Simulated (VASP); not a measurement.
# TiAl5 (P1) in VASP: a series of runs

Runs on TiAl5. Level: PBE. Tasks: single point, relaxation of cell and atoms.

Everything below comes from runs of VASP 6.6.1. Logs are shortened: lines on timing, memory, paths and dates and some standing lists are left out, and cuts for length are marked.

### Step 1. The cell of the first run

The typed cell holds 12 atoms: a = 5.644 Å, b = 5.648 Å, c = 6.989 Å, α = 90.00°, β = 90.00°, γ = 120.02°.

### Step 2. Single point, PBE

Input file INCAR:

```
SYSTEM = TiAl5
PREC = Accurate
ENCUT = 520
EDIFF = 1E-6
ISMEAR = 0
SIGMA = 0.1
LREAL = .FALSE.
LASPH = .TRUE.
NELM = 100
ALGO = Normal
ISIF = 2
LWAVE = .FALSE.
LCHARG = .TRUE.
GGA = PE
LELF = .TRUE.
LVHAR = .TRUE.
ISYM = 0
NBANDS = 39
```

Input file KPOINTS:

```
Automatic mesh
0
Gamma
  3 3 2
  0 0 0.5
```

Input file POSCAR:

```
TiAl5
1.0
   -3.9897763814     -3.9915001108     -0.0020291479
   -0.0003157476      3.9938450062      3.9938168099
   -4.0355096978      4.0352042793     -4.0348603353
Al Ti
10 2
Direct
    0.0002022585      0.9985620800      0.9997085784
    0.8340067094      0.1664068112      0.6659707586
    0.3339763619      0.1663104993      0.6660130401
    0.6680328765      0.3345762658      0.3324950090
    0.5021604890      0.5001717076      0.9998011649
    0.0001441349      0.5002531112     -0.0003325627
    0.8341093628      0.6664290221      0.6664077186
    0.3339850974      0.6664939472      0.6659018193
    0.6680249570      0.8320309033      0.3323519098
    0.1659699345      0.8321829166      0.3324752489
    0.5005392880      0.9995662127      0.0033307029
    0.1670849491      0.3329272808      0.3286649408
```

Potentials or basis: VASP PAW PBE potentials, release 64 (Al, Ti_sv).

Command:

```
> cat potpaw_PBE.64/Al/POTCAR potpaw_PBE.64/Ti_sv/POTCAR > POTCAR
> mpirun -np 1 vasp_std > vasp.out
```

OUTCAR:

```text
SYSTEM = TiAl5
   PREC = Accurate
   ENCUT = 520
   EDIFF = 1E-6
   ISMEAR = 0
   LREAL = .FALSE.
   LASPH = .TRUE.
   NELM = 100
   ISIF = 2
   GGA = PE
   ISYM = 0

 ion  position               nearest neighbor table
   1  0.000  0.999  1.000-   5 2.81   6 2.81  11 2.82  12 2.82  11 2.82   5 2.83   6 2.83   9 2.84
                            10 2.84   7 2.84   3 2.85   2 2.85
   2  0.834  0.166  0.666-   3 2.82   8 2.82   3 2.82   8 2.82   7 2.82   7 2.82   4 2.85   6 2.85
                             1 2.85   9 2.85  12 2.86  11 2.87
   3  0.334  0.166  0.666-   7 2.82   2 2.82   2 2.82   7 2.82   8 2.82   8 2.83   4 2.85   1 2.85
                            10 2.85   5 2.85  11 2.87  12 2.87
   4  0.668  0.335  0.332-  10 2.81   9 2.81  12 2.82  12 2.82  11 2.82   5 2.83  10 2.83   6 2.84
                             9 2.84   7 2.84   3 2.85   2 2.85
   5  0.502  0.500  1.000-   6 2.81   1 2.81  12 2.82  11 2.82  11 2.83   1 2.83   6 2.83   4 2.83
                             9 2.83   7 2.84   3 2.85   8 2.85
   6  0.000  0.500  1.000-   5 2.81   1 2.81  12 2.82  11 2.82  11 2.82   5 2.83   1 2.83   4 2.84
                            10 2.84   7 2.84   8 2.85   2 2.85
   7  0.834  0.666  0.666-   8 2.82   3 2.82   8 2.82   3 2.82   2 2.82   2 2.82   5 2.84   6 2.84
                             1 2.84  10 2.84   4 2.84   9 2.84
   8  0.334  0.666  0.666-   7 2.82   2 2.82   2 2.82   7 2.82   3 2.82   3 2.83  10 2.84   9 2.85
                             6 2.85   5 2.85  11 2.87  12 2.87
   9  0.668  0.832  0.332-   4 2.81  10 2.81  12 2.82  12 2.82  11 2.82  10 2.83   5 2.83   1 2.84
                             4 2.84   7 2.84   8 2.85   2 2.85
  10  0.166  0.832  0.332-   4 2.81   9 2.81  11 2.82  12 2.82  12 2.83   9 2.83   4 2.83   6 2.84
                             1 2.84   7 2.84   8 2.84   3 2.85
  11  0.501  1.000  0.003-   1 2.82   6 2.82  10 2.82   1 2.82   6 2.82   5 2.82   9 2.82   4 2.82
                             5 2.83   2 2.87   3 2.87   8 2.87
  12  0.167  0.333  0.329-   6 2.82   4 2.82   1 2.82   5 2.82   9 2.82   9 2.82   4 2.82  10 2.82
                            10 2.83   2 2.86   8 2.87   3 2.87

IMPORTANT INFORMATION: All symmetrisations will be switched off!
NOSYMM: (Re-)initialisation of all symmetry stuff for point group C_1.

----------------------------------------------------------------------------------------

                                     Primitive cell

  volume of cell :     192.8961

  direct lattice vectors                    reciprocal lattice vectors
    -3.989776381 -3.991500111 -0.002029148    -0.167087207 -0.083559797  0.083547177
    -0.000315748  3.993845006  3.993816810    -0.083533737  0.083412782  0.166967073
    -4.035509698  4.035204279 -4.034860335    -0.082599983  0.082606311 -0.082613424

  length of vectors
     5.643615227  5.648129845  6.989156603     0.204647270  0.204483693  0.143078781

[... 123 lines left out ...]
     AMIX_MAG =   1.60;   BMIX_MAG =  1.00
  volume/ion in A,a.u.               =      16.07       108.48
  Fermi-wavevector in a.u.,A,eV,Ry     =   1.070939  2.023782 15.604676  1.146911
  Thomas-Fermi vector in A             =   2.206665
   LORBIT       =      0    0 simple, 1 ext, 2 COOP (PROOUT), +10 PAW based schemes
   GGA     = PE    functional components
   LHFCALC =     F    Hartree Fock is set to
   AEXX    =    0.0000 exact exchange contribution
   IVDW    =     0    specifies the selected vdW correction
   LEPSILON=     F    determine dielectric tensor
   LRPA    =     F    only Hartree local field effects (RPA)
 non-spin polarized calculation
 Gauss-broadening in eV      SIGMA  =   0.10
  energy-cutoff  :      520.00
  volume of cell :      192.90
 maximum number of plane-waves:      5213
 NGX is ok and might be reduce to    42

 number of electron      53.9999990 magnetization

 Free energy of the ion-electron system (eV)
  ---------------------------------------------------
  ext. energy  EPLUGINS =         0.00000000
  ---------------------------------------------------
  free energy    TOTEN  =       -56.21796693 eV

  energy without entropy =      -56.19440523  energy(sigma->0) =      -56.20618608

 E-fermi :   8.5541     XC(G=0): -10.5510

 val. band max:        8.1874513245   @ k =  -0.0000   0.3333   0.2500
 cond. band min:       8.6087474231   @ k =  -0.3333  -0.3333   0.2500
 fundamental gap:      0.4212960986
 Fermi energy:         8.5541185640

 k-point     1 :      -0.0000    0.0000    0.2500
  band No.  band energies     occupation
      1     -48.5460      2.00000
      2     -48.5445      2.00000
      3     -24.8877      2.00000
      4     -24.8811      2.00000
      5     -24.8181      2.00000
      6     -24.8176      2.00000
[... 367 lines left out ...]
     38      11.2426      0.00000
     39      11.4908      0.00000

------------------------ aborting loop because EDIFF is reached ----------------------------------------

  FORCE on cell =-STRESS in cart. coord.  units (eV):
  Direction    XX          YY          ZZ          XY          YZ          ZX
  --------------------------------------------------------------------------------------
  -------------------------------------------------------------------------------------
  Total        0.0513572     -0.0384120     -0.0383617      0.0914560     -0.0251697     -0.0734795
  in kB        0.4265679     -0.3190464     -0.3186284      0.7596254     -0.2090572     -0.6103142
  external PRESSURE =      -0.0703690 kB  Pullay stress =       0.0000000 kB

 VOLUME and BASIS-vectors are now :
 -----------------------------------------------------------------------------
  energy-cutoff  :      520.00
  volume of cell :      192.90
      direct lattice vectors                 reciprocal lattice vectors
    -3.989776381 -3.991500111 -0.002029148    -0.167087207 -0.083559797  0.083547177
    -0.000315748  3.993845006  3.993816810    -0.083533737  0.083412782  0.166967073
    -4.035509698  4.035204279 -4.034860335    -0.082599983  0.082606311 -0.082613424

 POSITION                                       TOTAL-FORCE (eV/Angst)
 -----------------------------------------------------------------------------------
     -4.03546      8.02132     -0.04561         0.015754     -0.010193     -0.028971
     -6.01508      0.02299     -2.02419        -0.000421     -0.000278     -0.001762
     -4.02025      2.01865     -2.02373         0.000462      0.002634      0.003890
     -4.00719      0.01148     -0.00669        -0.005946      0.002016      0.013344
     -6.03837      4.02764     -2.03748        -0.017506     -0.005425      0.017852
     -4.03490      6.03122     -2.03560         0.012144      0.026285      0.010127
     -6.01742      2.02136     -0.02896         0.004499     -0.001034      0.003114
     -4.01999      4.01582     -0.02564        -0.003701     -0.002876     -0.008348
     -4.00674      1.99769      1.98063        -0.010930     -0.012531     -0.003097
     -2.00415      4.00275      1.98176         0.022929      0.012264     -0.003648
     -2.01080      2.00765      3.97763        -0.001500     -0.017341      0.012781
     -1.99307      1.98897      0.00319        -0.015783      0.006478     -0.015282
 -----------------------------------------------------------------------------------
    total drift:                               -0.000134     -0.000107     -0.000142

  FREE ENERGIE OF THE ION-ELECTRON SYSTEM (eV)
  ---------------------------------------------------
  free  energy   TOTEN  =       -56.2179669270 eV

  energy  without entropy=      -56.1944052346  energy(sigma->0) =      -56.20618608
```

It took 2.8 min on 1 thread of Intel Xeon 8259CL, shared host; peak memory 0.26 GiB.

Results:

```
Free energy            : -56.2180 eV
Pressure               : 0.0 GPa
Largest force          : 0.035 eV/Å
Band gap on the k mesh : zero (bands 27 and 28 overlap by 1.07 eV)
```

Forces on the atoms (eV/Å):
```
Al   0.016 -0.010 -0.029
Al   0.000  0.000 -0.002
Al   0.000  0.003  0.004
Al  -0.006  0.002  0.013
Al  -0.018 -0.005  0.018
Al   0.012  0.026  0.010
Al   0.004 -0.001  0.003
Al  -0.004 -0.003 -0.008
Al  -0.011 -0.013 -0.003
Al   0.023  0.012 -0.004
Ti  -0.002 -0.017  0.013
Ti  -0.016  0.006 -0.015
```

Caveat: the k points lie up to 0.45 Å⁻¹ apart, too coarse for converged energies and pressures of a metal.

### Step 3. Relaxation of cell and atoms, PBE

This run uses another cell than the first one, of 16.65 Å³/atom.

Input file INCAR:

```
ALGO = Fast
EDIFF = 1E-7
EDIFFG = -0.04
ENCUT = 600
GGA = PE
IBRION = 2
ISIF = 3
ISMEAR = 0
ISYM = 0
LASPH = True
LCHARG = False
LREAL = False
LWAVE = False
NELM = 60
NSW = 70
PREC = Accurate
SIGMA = 0.1
```

KPOINTS is that of step 2.

Input file POSCAR:

```
TiAl5
1.0
   -4.0534492800     -4.0534492800      0.0000000000
    0.0000000000      4.0534492800      4.0534492800
   -4.0534492800      4.0534492800     -4.0534492800
Al Ti
10 2
Direct
    0.0013058822      0.9998448706      0.9998232360
    0.8403756565      0.1697387627      0.6649731463
    0.3362537170      0.1723774045      0.6624005754
    0.6637984914      0.3334069354      0.3321017203
    0.4976088603      0.4988532912      0.9958594301
    0.0013567138      0.4980039481      0.0001461830
    0.8314013168      0.6655123444      0.6690228580
    0.3379905075      0.6637677599      0.6637591546
    0.6629774546      0.8261593429      0.3362495300
    0.1676231437      0.8380030747      0.3316542651
    0.4993391889      0.9968409781      0.0003597663
    0.1682054864      0.3334020453      0.3364384636
```

Potentials or basis: VASP PAW PBE potentials, release 64 (Al, Ti_sv).

Command:

```
> cat potpaw_PBE.64/Al/POTCAR potpaw_PBE.64/Ti_sv/POTCAR > POTCAR
> mpirun -np 1 vasp_std > vasp.out
```

Wall time 60 min (1 thread of Intel Xeon 8259CL, shared host); peak memory 0.37 GiB.

It converged, with:

```
Free energy                           : -56.2193 eV
Relaxed volume                        : 16.10 Å³/atom
Relaxed cell                          : a = 5.651 Å, b = 5.653 Å, c = 6.985 Å, α = 90.02°, β = 89.98°, γ = 120.03°
Space group after relaxing (to 0.1 Å) : P-3m1 (No. 164)
Energy gained by relaxing             : 10.6 meV/atom
Ionic steps                           : 8
Pressure after relaxing               : -0.2 GPa
Largest force after relaxing          : 0.039 eV/Å
Band gap on the k mesh                : zero (bands 27 and 28 overlap by 1.06 eV)
```

Forces on the atoms (eV/Å):
```
Al   0.007 -0.002  0.023
Al   0.015  0.004 -0.016
Al  -0.002  0.016 -0.009
Al  -0.025  0.014 -0.011
Al  -0.004 -0.004  0.013
Al   0.007 -0.015  0.008
Al   0.033 -0.009  0.018
Al  -0.001 -0.001 -0.015
Al  -0.016  0.001  0.005
Al  -0.009 -0.005 -0.017
Ti  -0.007  0.014  0.001
Ti   0.000 -0.012  0.000
```

Stress tensor (GPa, compression positive):
```
-0.12 -0.03  0.02
-0.03 -0.18 -0.09
 0.02 -0.09 -0.17
```

Step by step:
```
step  energy change (eV)  largest force (eV/Å)  pressure (GPa)  volume (Å³)
   1              0.0000                0.5225           -3.10       199.80
   2             -0.1018                0.2847            1.21       190.63
   3             -0.1044                0.3202            0.55       191.84
   4             -0.1215                0.1194            0.24       192.42
   5             -0.1250                0.0877            0.05       192.82
   6             -0.1267                0.0480           -0.06       193.01
   7             -0.1271                0.0405           -0.17       193.22
   8             -0.1272                0.0386           -0.16       193.18
```

Final structure:
```xyz
12
Lattice="-3.9952 -3.9962 -0.0023 0.0013 3.9972 3.9977 -4.0330 4.0317 -4.0334" Properties=species:S:1:pos:R:3 pbc="T T T"
Al   -3.9927   -0.0062    3.9827
Al   -6.0229    0.0151   -2.0192
Al   -4.0230    2.0114   -2.0167
Al   -4.0035    0.0072   -0.0017
Al   -6.0348    4.0244   -2.0371
Al   -3.9932   -1.9938    1.9958
Al   -6.0313    2.0176   -0.0280
Al   -4.0227    4.0108   -0.0189
Al   -4.0052    1.9974    1.9821
Al   -1.9971    4.0072    1.9879
Ti   -2.0079    2.0029    3.9828
Ti   -1.9921    1.9930    0.0037
```

Levels at points of the mesh, in eV from the Fermi level:
```csv
k point,band 23,band 24,band 25,band 26,band 27,band 28,band 29,band 30,band 31,band 32
"(0.00, 0.00, 0.25)",-3.06,-1.54,-1.53,-1.21,-1.21,-1.01,0.35,0.51,0.63,0.63
```

Caveat: the k points lie up to 0.45 Å⁻¹ apart in the final cell, too coarse for converged energies and pressures of a metal.

The gap in the log of VASP goes by the Fermi energy; the results here count the filled bands.